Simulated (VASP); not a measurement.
# MgSn2N2 (P-4m2) in VASP: a series of runs, part 2 of 2

VASP 6.6.1. Earlier steps stand in the parts before.

## 4. Single point, RPBE

This run uses another cell than the first one, of 18.54 Å³/atom.

Input file INCAR:

```
  PREC = Accurate
  ENCUT = 600
  EDIFF = 1E-6
  ISMEAR = 0
  SIGMA = 0.01
  LREAL = False
  LASPH = True
  NELM = 120
  ALGO = Normal
  ISIF = 2
  LWAVE = False
  LCHARG = False
  GGA = RP
  NBANDS = 28
  GGA_COMPAT = False
```

Input file KPOINTS:

```
regular mesh
0
Gamma
  3 3 2
```

Input file POSCAR:

```
MgSn2N2
1.0
    3.2820951753      0.0000000000      0.0000000000
    0.0000000000      3.2820951753      0.0000000000
    0.0000000000      0.0000000000      8.6037094826
Mg Sn N
1 2 2
Direct
    0.5000000000      0.5000000000      0.0000000000
    0.0000000000      0.0000000000      0.7045962110
    0.0000000000      0.0000000000      0.2954037890
    0.0000000000      0.5000000000      0.1444167371
    0.5000000000      0.0000000000      0.8555832629
```

Potentials or basis: VASP PAW PBE potentials, release 64 (Mg, Sn_d, N).

Launch:

```sh
$ cat potpaw_PBE.64/Mg/POTCAR potpaw_PBE.64/Sn_d/POTCAR potpaw_PBE.64/N/POTCAR > POTCAR
$ mpirun -np 1 vasp_std > vasp.out
```

OUTCAR:

```text
PREC = Accurate
   ENCUT = 600
   EDIFF = 1E-6
   ISMEAR = 0
   LREAL = False
   LASPH = True
   NELM = 120
   ISIF = 2
   GGA = RP

 ion  position               nearest neighbor table
   1  0.500  0.500  0.000-   4 2.06   5 2.06   5 2.06   4 2.06   2 3.44   3 3.44   2 3.44   2 3.44
                             3 3.44   3 3.44   2 3.44   3 3.44
   2  0.000  0.000  0.705-   5 2.09   5 2.09   1 3.44   1 3.44   1 3.44   1 3.44   3 3.52
   3  0.000  0.000  0.295-   4 2.09   4 2.09   1 3.44   1 3.44   1 3.44   1 3.44   2 3.52
   4  0.000  0.500  0.144-   1 2.06   1 2.06   3 2.09   3 2.09
   5  0.500  0.000  0.856-   1 2.06   1 2.06   2 2.09   2 2.09

  LATTYP: Found a simple tetragonal cell.
 ALAT       =     3.2820951753
 C/A-ratio  =     2.6214076750

  Lattice vectors:

 A1 = (   3.2820951753,   0.0000000000,   0.0000000000)
 A2 = (   0.0000000000,   3.2820951753,   0.0000000000)
 A3 = (   0.0000000000,   0.0000000000,   8.6037094826)

Analysis of symmetry for initial positions (statically):
=====================================================================
 Subroutine PRICEL returns:
 Original cell was already a primitive cell.

 Routine SETGRP: Setting up the symmetry group for a
 simple tetragonal supercell.

 Subroutine GETGRP returns: Found  8 space group operations
 (whereof  8 operations were pure point group operations)
 out of a pool of 16 trial point group operations.

The static configuration has the point symmetry D_2d.

Analysis of symmetry for dynamics (positions and initial velocities):
=====================================================================
 Subroutine PRICEL returns:
 Original cell was already a primitive cell.

 Routine SETGRP: Setting up the symmetry group for a
 simple tetragonal supercell.

 Subroutine GETGRP returns: Found  8 space group operations
 (whereof  8 operations were pure point group operations)
[... 106 lines left out ...]
   IALGO  =     38    algorithm
   IMIX   =      4    mixing-type and parameters
     AMIX     =   0.40;   BMIX     =  1.00
     AMIX_MAG =   1.60;   BMIX_MAG =  1.00
  volume/ion in A,a.u.               =      18.54       125.09
  Fermi-wavevector in a.u.,A,eV,Ry     =   1.237178  2.337927 20.825200  1.530609
  Thomas-Fermi vector in A             =   2.371756
   LORBIT       =      0    0 simple, 1 ext, 2 COOP (PROOUT), +10 PAW based schemes
   GGA     = RP    functional components
   LHFCALC =     F    Hartree Fock is set to
   AEXX    =    0.0000 exact exchange contribution
   IVDW    =     0    specifies the selected vdW correction
   LEPSILON=     F    determine dielectric tensor
   LRPA    =     F    only Hartree local field effects (RPA)
 non-spin polarized calculation
 Gauss-broadening in eV      SIGMA  =   0.01
  energy-cutoff  :      600.00
  volume of cell :       92.68
 maximum number of plane-waves:      3130
 NGX is ok and might be reduce to    28

 number of electron      40.0000006 magnetization

 Free energy of the ion-electron system (eV)
  ---------------------------------------------------
  ext. energy  EPLUGINS =         0.00000000
  ---------------------------------------------------
  free energy    TOTEN  =       -24.01035659 eV

  energy without entropy =      -24.01035659  energy(sigma->0) =      -24.01035659

 E-fermi :   5.5783     XC(G=0):  -9.5713

 val. band max:        5.5093479175   @ k =   0.0000   0.0000   0.0000
 cond. band min:       6.3580292982   @ k =   0.3333   0.3333   0.0000
 fundamental gap:      0.8486813807
 Fermi energy:         5.5783034470

 k-point     1 :       0.0000    0.0000    0.0000
  band No.  band energies     occupation
      1     -15.8937      2.00000
      2     -15.8917      2.00000
      3     -15.6101      2.00000
      4     -15.6041      2.00000
      5     -15.6041      2.00000
      6     -15.5689      2.00000
[... 175 lines left out ...]
     27      12.7936      0.00000
     28      13.4907      0.00000

------------------------ aborting loop because EDIFF is reached ----------------------------------------

  FORCE on cell =-STRESS in cart. coord.  units (eV):
  Direction    XX          YY          ZZ          XY          YZ          ZX
  --------------------------------------------------------------------------------------
  -------------------------------------------------------------------------------------
  Total        3.4740023      3.4740023      3.4780482      0.0000000      0.0000000      0.0000000
  in kB       60.0554757     60.0554757     60.1254172      0.0000000      0.0000000      0.0000000
  external PRESSURE =      60.0787895 kB  Pullay stress =       0.0000000 kB

 VOLUME and BASIS-vectors are now :
 -----------------------------------------------------------------------------
  energy-cutoff  :      600.00
  volume of cell :       92.68
      direct lattice vectors                 reciprocal lattice vectors
     3.282095175  0.000000000  0.000000000     0.304683425  0.000000000  0.000000000
     0.000000000  3.282095175  0.000000000     0.000000000  0.304683425  0.000000000
     0.000000000  0.000000000  8.603709483     0.000000000  0.000000000  0.116228936

 POSITION                                       TOTAL-FORCE (eV/Angst)
 -----------------------------------------------------------------------------------
      1.64105      1.64105      0.00000        -0.000000      0.000000      0.000000
      0.00000      0.00000      6.06214         0.000000     -0.000000     -0.037240
      0.00000      0.00000      2.54157        -0.000000     -0.000000      0.037240
      0.00000      1.64105      1.24252        -0.000000     -0.000000     -0.054100
      1.64105      0.00000      7.36119         0.000000     -0.000000      0.054100
 -----------------------------------------------------------------------------------
    total drift:                               -0.000000     -0.000000      0.000000

  FREE ENERGIE OF THE ION-ELECTRON SYSTEM (eV)
  ---------------------------------------------------
  free  energy   TOTEN  =       -24.0103565871 eV

  energy  without entropy=      -24.0103565871  energy(sigma->0) =      -24.01035659
```

stdout:

```text
POSCAR found type information on POSCAR MgSnN
 POSCAR found :  3 types and       5 ions
 scaLAPACK will be used
 -----------------------------------------------------------------------------
|                                                                             |
|                                                                             |
|     You enforced a specific xc type in the INCAR file but a different       |
|     I HOPE YOU KNOW WHAT YOU ARE DOING!                                     |
|                                                                             |
 -----------------------------------------------------------------------------

 LDA part: xc-table for (Slater+PW92), standard interpolation
 POSCAR, INCAR and KPOINTS ok, starting setup
 FFT: planning ... GRIDC
 FFT: planning ... GRID_SOFT
 FFT: planning ... GRID
 WAVECAR not read
 entering main loop
```

Run time: 18 s. Hardware: 1 thread of Intel Xeon 8481C, shared host; peak memory 0.23 GiB.

Results:

```yaml
Free_energy: -24.0104 eV
Pressure: 6.0 GPa
Largest_force: 0.054 eV/Å
Band_gap_on_the_k_mesh: 0.85 eV (least direct gap 1.02 eV)
```

Forces on the atoms (eV/Å):
```
Mg   0.000  0.000  0.000
Sn   0.000  0.000 -0.037
Sn   0.000  0.000  0.037
N    0.000  0.000 -0.054
N    0.000  0.000  0.054
```

Caveat: the k points lie up to 0.64 Å⁻¹ apart; the PAW data sets were made with another functional, which shifts forces and pressure a little; spin-orbit coupling is left out, which moves the levels of the heavy elements. A k mesh can miss the band edges.

## 5. The runs side by side

```csv
task,cell,gap on the mesh (eV),pressure (GPa),largest force (eV/Å)
single point,"a = 3.342, b = 3.342, c = 9.103 Å, 5 atoms, atomic positions A",1.14,2.0,0.06
relaxation of cell and atoms,"relaxed from a = 3.361, b = 3.361, c = 8.188 Å, 5 atoms, atomic positions B",1.42,0.0,0.01
single point,"a = 3.282, b = 3.282, c = 8.604 Å, 5 atoms, atomic positions C",0.85,6.0,0.05
```

Alike in all rows: level RPBE; potentials or basis VASP PAW PBE potentials, release 64 (Mg, Sn_d, N); no spin polarisation; k mesh 3 × 3 × 2; cutoff (eV) 600; smearing gaussian 0.01 eV.

Caveats: all runs use coarse meshes; the PAW data sets were made with another functional, which shifts forces and pressure a little; spin-orbit coupling is left out, which moves the levels of the heavy elements; the volume moved by over 15 % at a fixed basis, so the end points are rough (at least some runs).

Absolute energies hang on the potentials; compare differences alone.
